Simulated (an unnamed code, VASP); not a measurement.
One calculation of Zn3Se2S, two programs

```
Zn Se S
1.0
     0.00022   -0.00116   -6.51966
    -0.00121    6.89044    0.00129
     5.96658   -3.44637   -0.00088
Zn Se S
6 4 2
Direct
  0.50038 0.51295 0.67884
  0.48329 0.15626 0.00010
  0.50054 0.83416 0.32131
  0.00037 0.16579 0.67863
  0.98341 0.84359 0.99988
  0.00039 0.48714 0.32120
  0.12038 0.50252 0.66998
  0.12050 0.83243 0.32979
  0.62040 0.16762 0.67022
  0.62042 0.49756 0.33005
  0.11991 0.16159 0.99990
  0.62000 0.83840 0.00010
```

Change from the starting cell: cell x1, atoms moved at random (sigma 0.15 Å) and cell strained at random (1.5 %), then relaxed without symmetry.

Alike in both runs: functional PBE; k mesh 2 × 2 × 2; occupations gaussian, width 0.1 eV; no spin polarisation.

The unnamed code relaxed the structure, and its values are those at the end. VASP's run is a single point on that final structure, the one shown.

|  | VASP | unnamed code |
| --- | --- | --- |
| version | VASP 6.6.1 | unnamed code |
| potentials or method | VASP PAW PBE potentials, release 64 (Zn, Se, S) | scalar-relativistic, plane waves, PAW |
| plane-wave cutoff (eV) | 520 | 420 |
| valence electrons in the cell | 108 | 148 |

VASP gave:

| Property | Result |
| --- | --- |
| gap on the k mesh at the Fermi level (eV) | 1.48 |
| least direct gap on the mesh (eV) | 1.48 |
| pressure (GPa) | 0.2 |
| rms of the force components (eV/Å) | 0.005 |

Task: What did the unnamed code give for the same quantities?

Result: gap on the k mesh at the Fermi level (eV): 1.48; least direct gap on the mesh (eV): 1.48; pressure (GPa): 0.0; rms of the force components (eV/Å): 0.005.

The functional is the same, so the differences come from potentials, cutoffs and numerics. VASP's potentials hold 108 valence electrons a cell and the unnamed code's 148, so a difference there can come from the potentials and not from the codes.

The k mesh is coarse, so the values compare programs but aren't converged.

How long it took:

- unnamed code: 20 s of wall time on 4 threads of an Arm Neoverse V2, started by `dft run input.yaml --threads 4 --pin off --max-ram 8192MiB --backend cpu --events-out ev --progress --plain --runs-dir out`.

Each run was timed once on a shared host, so it is rough. The unnamed code's time covers its whole relaxation, of 6 steps. The unnamed code was a development build.
